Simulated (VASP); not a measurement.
BaO:

```xyz
2
Lattice="0.0000 2.6821 2.6821 2.6821 0.0000 2.6821 2.6821 2.6821 0.0000" Properties=species:S:1:pos:R:3 pbc="T T T"
Ba    0.0000    0.0000    0.0000
O     2.6821    2.6821    2.6821
```

This cell differs from its parent crystal: strain -3.2%.

Program: VASP 6.6.1. Alike in all runs: task single point; potentials or basis VASP PAW PBE potentials, release 64 (Ba_sv, O); no spin polarisation; cell as given.

Problem. Order these runs on this cell by their band gap on the k mesh, lowest first.
A. level r2SCAN; k mesh 8 × 8 × 8; cutoff (eV) 660; smearing gaussian 0.01 eV
B. level HSE06; k mesh 6 × 6 × 6; cutoff (eV) 520; smearing gaussian 0.01 eV; grid for exact exchange (PRECFOCK) Normal; share of exact exchange 0.25; screening parameter 0.2079 1/Å
C. level PBE; k mesh 8 × 8 × 8; cutoff (eV) 600; smearing fermi-dirac 0.02 eV

Solution. C (1.59 eV), A (1.92 eV), B (2.85 eV).

Caveats: spin-orbit coupling is left out, which moves the levels of the heavy elements.

A k mesh can miss the band edges.

Wall-clock times with 2 atoms in the input: PBE single point, 26 s; r2SCAN single point, 95 s; HSE06 single point, 72 min. They ran on one MPI rank of Intel Xeon 8259CL. Launch command: `mpirun -np 1 vasp_std > vasp.out`. Each time covers all that its run computed. The hosts were shared with other jobs.
